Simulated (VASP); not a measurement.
# ScAlN2 (P4/mmm) in VASP: notebook

The runs below take ScAlN2 through single point, with r2SCAN.

Everything below comes from runs of VASP 6.6.1. Logs are shortened: lines on timing, memory, paths and dates and some standing lists are left out, and cuts for length are marked.

**1. The cell of the first run**

The structure is tetragonal, space group P4/mmm (No. 123). Conventional cell: a = 3.045 Å, b = 3.045 Å, c = 4.319 Å, α = 90.00°, β = 90.00°, γ = 90.00°. Within 2.8 Å of Sc (site symmetry 4/mmm) lie 6 N at 2.15 to 2.16 Å. N (site symmetry 4/mmm) has 4 Al at 2.15 Å and 2 Sc at 2.16 Å within 2.8 Å. Within 2.8 Å of N (site symmetry 4/mmm) lie 4 Sc at 2.15 Å and 2 Al at 2.16 Å. Within 2.8 Å of Al (site symmetry 4/mmm) lie 6 N at 2.15 to 2.16 Å.

**2. Single point, r2SCAN**

Contents of POSCAR:

```
ScAlN2
1.0
    3.0446085440      0.0000000000      0.0000000000
    0.0000000000      3.0446085440      0.0000000000
    0.0000000000      0.0000000000      4.3189807810
Sc N Al
1 2 1
Direct
    0.0000000000      0.0000000000      0.0000000000
    0.0000000000      0.0000000000      0.5000000000
    0.5000000000      0.5000000000      0.0000000000
    0.5000000000      0.5000000000      0.5000000000
```

Contents of INCAR.step1:

```
SYSTEM = ScAlN2
PREC     = Accurate       ! precision mode
ENCUT    = 520            ! plane-wave cutoff, eV
ISMEAR   = 0              ! smearing method
SIGMA    = 0.01           ! smearing width, eV
LREAL    = .False.        ! projectors in reciprocal space
LASPH    = .True.         ! aspherical terms in the spheres
NELM     = 80             ! most SCF steps
NBANDS   = 20             ! bands
GGA      = PE             ! functional
ALGO     = Normal         ! electronic algorithm
EDIFF    = 1E-4           ! SCF threshold, eV
LWAVE    = .True.         ! write WAVECAR
LCHARG   = .False.        ! write CHGCAR
```

Contents of INCAR.step2:

```
SYSTEM = ScAlN2
PREC     = Accurate       ! precision mode
ENCUT    = 520            ! plane-wave cutoff, eV
EDIFF    = 1E-6           ! SCF threshold, eV
ISMEAR   = 0              ! smearing method
SIGMA    = 0.01           ! smearing width, eV
LREAL    = .False.        ! projectors in reciprocal space
LASPH    = .True.         ! aspherical terms in the spheres
NELM     = 80             ! most SCF steps
ALGO     = Normal         ! electronic algorithm
ISIF     = 2              ! what is computed and relaxed
LWAVE    = .False.        ! write WAVECAR
LCHARG   = .False.        ! write CHGCAR
METAGGA  = R2SCAN         ! meta-GGA
LMIXTAU  = .True.       
NBANDS   = 20             ! bands
ISTART   = 1
```

Contents of KPOINTS:

```
regular mesh
0
Gamma
  8 8 6
  0 0 0
```

Potentials or basis: VASP PAW PBE potentials, release 64 (Sc_sv, N, Al).

Run with:

```sh
> cat potpaw_PBE.64/Sc_sv/POTCAR potpaw_PBE.64/N/POTCAR potpaw_PBE.64/Al/POTCAR > POTCAR
> cp INCAR.step1 INCAR
> mpirun -np 1 vasp_std > vasp.out
> cp INCAR.step2 INCAR
> mpirun -np 1 vasp_std > vasp.out
```

OUTCAR:

```text
SYSTEM = ScAlN2
   PREC = Accurate
   ENCUT = 520
   EDIFF = 1E-6
   ISMEAR = 0
   LREAL = .False.
   LASPH = .True.
   NELM = 80
   ISIF = 2
   METAGGA = R2SCAN
   ISTART = 1

 ion  position               nearest neighbor table
   1  0.000  0.000  0.000-   3 2.15   3 2.15   3 2.15   3 2.15   2 2.16   2 2.16   4 3.05   4 3.05
                             4 3.05   4 3.05   4 3.05   4 3.05   4 3.05   4 3.05
   2  0.000  0.000  0.500-   4 2.15   4 2.15   4 2.15   4 2.15   1 2.16   1 2.16
   3  0.500  0.500  0.000-   1 2.15   1 2.15   1 2.15   1 2.15   4 2.16   4 2.16
   4  0.500  0.500  0.500-   2 2.15   2 2.15   2 2.15   2 2.15   3 2.16   3 2.16   1 3.05   1 3.05
                             1 3.05   1 3.05   1 3.05   1 3.05   1 3.05   1 3.05

  LATTYP: Found a simple tetragonal cell.
 ALAT       =     3.0446085440
 C/A-ratio  =     1.4185668596

  Lattice vectors:

 A1 = (   3.0446085440,   0.0000000000,   0.0000000000)
 A2 = (   0.0000000000,   3.0446085440,   0.0000000000)
 A3 = (   0.0000000000,   0.0000000000,   4.3189807810)

Analysis of symmetry for initial positions (statically):
=====================================================================
 Subroutine PRICEL returns:
 Original cell was already a primitive cell.

 Routine SETGRP: Setting up the symmetry group for a
 simple tetragonal supercell.

 Subroutine GETGRP returns: Found 16 space group operations
 (whereof 16 operations were pure point group operations)
 out of a pool of 16 trial point group operations.

The static configuration has the point symmetry D_4h.

Analysis of symmetry for dynamics (positions and initial velocities):
=====================================================================
 Subroutine PRICEL returns:
 Original cell was already a primitive cell.

 Routine SETGRP: Setting up the symmetry group for a
 simple tetragonal supercell.

 Subroutine GETGRP returns: Found 16 space group operations
 (whereof 16 operations were pure point group operations)
 out of a pool of 16 trial point group operations.

The dynamic configuration has the point symmetry D_4h.

 Subroutine INISYM returns: Found 16 space group operations
 (whereof 16 operations are pure point group operations),
 and found     1 'primitive' translations

----------------------------------------------------------------------------------------

                                     Primitive cell

  volume of cell :      40.0354

  direct lattice vectors                    reciprocal lattice vectors
     3.044608544  0.000000000  0.000000000     0.328449449  0.000000000  0.000000000
     0.000000000  3.044608544  0.000000000     0.000000000  0.328449449  0.000000000
     0.000000000  0.000000000  4.318980781     0.000000000  0.000000000  0.231536108

  length of vectors
     3.044608544  3.044608544  4.318980781     0.328449449  0.328449449  0.231536108

  position of ions in fractional coordinates (direct lattice)
     0.000000000  0.000000000  0.000000000
     0.000000000  0.000000000  0.500000000
     0.500000000  0.500000000  0.000000000
     0.500000000  0.500000000  0.500000000

  ion indices of the primitive-cell ions
   primitive index   ion index
                 1           1
                 2           2
                 3           3
                 4           4

----------------------------------------------------------------------------------------

 KPOINTS: regular mesh

Automatic generation of k-mesh.
 Grid dimensions read from file:
 generate k-points for:    8    8    6

 Generating k-lattice:

  Cartesian coordinates                     Fractional coordinates (reciprocal lattice)
     0.041056181  0.000000000  0.000000000     0.125000000  0.000000000  0.000000000
     0.000000000  0.041056181  0.000000000     0.000000000  0.125000000  0.000000000
     0.000000000  0.000000000  0.038589351     0.000000000  0.000000000  0.166666667

  Length of vectors
     0.041056181  0.041056181  0.038589351

  Shift w.r.t. Gamma in fractional coordinates (k-lattice)
     0.000000000  0.000000000  0.000000000

 Subroutine IBZKPT returns following result:
 ===========================================

 Found     60 irreducible k-points:

 Following reciprocal coordinates:
            Coordinates               Weight
  0.000000  0.000000  0.000000      1.000000
  0.125000  0.000000  0.000000      4.000000
  0.250000  0.000000  0.000000      4.000000
  0.375000  0.000000  0.000000      4.000000
  0.500000  0.000000  0.000000      2.000000
  0.125000  0.125000  0.000000      4.000000
[... 16 lines left out ...]
  0.375000  0.125000  0.166667     16.000000
  0.500000  0.125000  0.166667      8.000000
 [... further k-points ...]
   k-points           NKPTS =     60   k-points in BZ     NKDIM =     60   number of bands    NBANDS=     20
   number of dos      NEDOS =    301   number of ions     NIONS =      4
   total plane-waves  NPLWV =  18432
   dimension x,y,z NGX =    24 NGY =   24 NGZ =   32
   dimension x,y,z NGXF=    48 NGYF=   48 NGZF=   64
   ions per type =               1   2   1
   NGX,Y,Z   is equivalent  to a cutoff of  13.10, 13.10, 12.32 a.u.
   NGXF,Y,Z  is equivalent  to a cutoff of  26.21, 26.21, 24.63 a.u.
 SYSTEM =  ScAlN2
   PREC   = accura    normal or accurate (medium, high low for compatibility)
   ISTART =      1    job   : 0-new  1-cont  2-samecut
   ICHARG =      0    charge: 1-file 2-atom 10-const
   ISPIN  =      1    spin polarized calculation?
   LNONCOLLINEAR =      F non collinear calculations
   LSORBIT =      F    spin-orbit coupling
   LASPH  =      T    aspherical Exc in radial PAW
   ENCUT  =  520.0 eV  38.22 Ry    6.18 a.u.   5.66  5.66  8.03*2*pi/ulx,y,z
   NELM   =     80;   NELMIN=  2; NELMDL=  0     # of ELM steps
   EDIFF  = 0.1E-05   stopping-criterion for ELM
   LREAL  =      F    real-space projection
   EDIFFG = 0.1E-04   stopping-criterion for IOM
   NSW    =      0    number of steps for IOM
   IBRION =     -1    ionic relax: 0-MD 1-quasi-New 2-CG
   NFREE  =      0    steps in history (QN), initial steepest desc. (CG)
   ISIF   =      2    stress and relaxation
   ISYM   =      2    0-nonsym 1-usesym 2-fastsym
   POTIM  = 0.5000    time-step for ionic-motion
   TEBEG  =    0.0;   TEEND  =   0.0 temperature during run
   PSTRESS=    0.0 pullay stress
   NELECT =      24.0000    total number of electrons
   NUPDOWN=      -1.0000    fix difference up-down
   EMIN   =  10.00;   EMAX   =-10.00  energy-range for DOS
   EFERMI =   0.00;   METHOD = LEGACY
   ISMEAR =     0;   SIGMA  =   0.01  broadening in eV -4-tet -1-fermi 0-gaus
   EFERMI_NEDOS =   21; number of points for ismear=-14 and -15
   IALGO  =     38    algorithm
   IMIX   =      4    mixing-type and parameters
     AMIX     =   0.40;   BMIX     =  1.00
     AMIX_MAG =   1.60;   BMIX_MAG =  1.00
  volume/ion in A,a.u.               =      10.01        67.54
  Fermi-wavevector in a.u.,A,eV,Ry     =   1.380375  2.608531 25.925030  1.905436
  Thomas-Fermi vector in A             =   2.505258
   LORBIT       =      0    0 simple, 1 ext, 2 COOP (PROOUT), +10 PAW based schemes
   METAGGA = R2SCAN    functional components
   LHFCALC =     F    Hartree Fock is set to
   AEXX    =    0.0000 exact exchange contribution
   IVDW    =     0    specifies the selected vdW correction
   LEPSILON=     F    determine dielectric tensor
   LRPA    =     F    only Hartree local field effects (RPA)
 non-spin polarized calculation
 Gauss-broadening in eV      SIGMA  =   0.01
  energy-cutoff  :      520.00
  volume of cell :       40.04
 maximum number of plane-waves:      1092
 NGX is ok and might be reduce to    24
   NGX = 11   NGY = 11   NGZ = 17

 number of electron      24.0000009 magnetization

 Free energy of the ion-electron system (eV)
  ---------------------------------------------------
  ext. energy  EPLUGINS =         0.00000000
  ---------------------------------------------------
  free energy    TOTEN  =       -42.90934713 eV

  energy without entropy =      -42.90934713  energy(sigma->0) =      -42.90934713

 E-fermi :   7.4456     XC(G=0): -12.6917

 val. band max:        7.3598008675   @ k =   0.0000   0.0000   0.0000
 cond. band min:       8.4856085886   @ k =   0.0000   0.0000   0.0000
 fundamental gap:      1.1258077211
 Fermi energy:         7.4455746159

 k-point     1 :       0.0000    0.0000    0.0000
  band No.  band energies     occupation
      1     -42.2679      2.00000
      2     -20.1052      2.00000
      3     -19.8153      2.00000
      4     -19.8153      2.00000
      5      -9.1410      2.00000
      6      -6.7891      2.00000
[... 12 lines left out ...]
     19      15.8986      0.00000
     20      18.5192      0.00000

 k-point     2 :       0.1250    0.0000    0.0000
  band No.  band energies     occupation
      1     -42.2594      2.00000
      2     -20.0958      2.00000
      3     -19.9147      2.00000
      4     -19.8026      2.00000
      5      -8.9486      2.00000
      6      -6.6763      2.00000
[... 12 lines left out ...]
     19      16.4081      0.00000
     20      18.9800      0.00000

 k-point     3 :       0.2500    0.0000    0.0000
  band No.  band energies     occupation
      1     -42.2388      2.00000
      2     -20.1463      2.00000
      3     -20.0729      2.00000
      4     -19.7716      2.00000
      5      -8.4352      2.00000
      6      -6.4253      2.00000
[... 12 lines left out ...]
     19      17.1967      0.00000
     20      19.1411      0.00000

 k-point     4 :       0.3750    0.0000    0.0000
  band No.  band energies     occupation
      1     -42.2181      2.00000
      2     -20.3673      2.00000
      3     -20.0499      2.00000
      4     -19.7404      2.00000
      5      -7.7911      2.00000
      6      -6.2637      2.00000
[... 429 lines left out ...]
 k-point    23 :       0.3750    0.1250    0.1667
  band No.  band energies     occupation
      1     -42.2099      2.00000
      2     -20.3385      2.00000
      3     -20.0605      2.00000
      4     -19.8207      2.00000
      5      -7.5237      2.00000
      6      -6.3266      2.00000
[... 12 lines left out ...]
     19      16.2103      0.00000
     20      18.1588      0.00000

 k-point    24 :       0.5000    0.1250    0.1667
  band No.  band energies     occupation
      1     -42.2014      2.00000
      2     -20.4244      2.00000
      3     -20.0506      2.00000
      4     -19.8053      2.00000
      5      -7.1819      2.00000
      6      -6.3577      2.00000
[... 12 lines left out ...]
     19      16.5198      0.00000
     20      17.9483      0.00000

 [... further k-points ...]
[... 5 lines left out ...]
  --------------------------------------------------------------------------------------
  -------------------------------------------------------------------------------------
  Total        0.2741065      0.2741065      0.2436065      0.0000000     -0.0000000     -0.0000000
  in kB       10.9694707     10.9694707      9.7488934      0.0000000     -0.0000000     -0.0000000
  external PRESSURE =      10.5626116 kB  Pullay stress =       0.0000000 kB

 VOLUME and BASIS-vectors are now :
 -----------------------------------------------------------------------------
  energy-cutoff  :      520.00
  volume of cell :       40.04
      direct lattice vectors                 reciprocal lattice vectors
     3.044608544  0.000000000  0.000000000     0.328449449  0.000000000  0.000000000
     0.000000000  3.044608544  0.000000000     0.000000000  0.328449449  0.000000000
     0.000000000  0.000000000  4.318980781     0.000000000  0.000000000  0.231536108

 POSITION                                       TOTAL-FORCE (eV/Angst)
 -----------------------------------------------------------------------------------
      0.00000      0.00000      0.00000         0.000000      0.000000      0.000000
      0.00000      0.00000      2.15949         0.000000      0.000000      0.000000
      1.52230      1.52230      0.00000         0.000000      0.000000      0.000000
      1.52230      1.52230      2.15949         0.000000      0.000000      0.000000
 -----------------------------------------------------------------------------------
    total drift:                                0.000000     -0.000000     -0.000000

  FREE ENERGIE OF THE ION-ELECTRON SYSTEM (eV)
  ---------------------------------------------------
  free  energy   TOTEN  =       -42.9093471323 eV

  energy  without entropy=      -42.9093471323  energy(sigma->0) =      -42.90934713
```

Wall time 49 s (1 thread of Intel Xeon 6975P-C (Granite Rapids), shared host); peak memory 0.19 GiB.

Results:

```
Free energy            : -42.9093 eV
Pressure               : 1.1 GPa
Band gap on the k mesh : 1.13 eV, direct
```

Caveat: the PAW data sets were made with another functional, which shifts forces and pressure a little.

(Continued in part 2 of 2.)
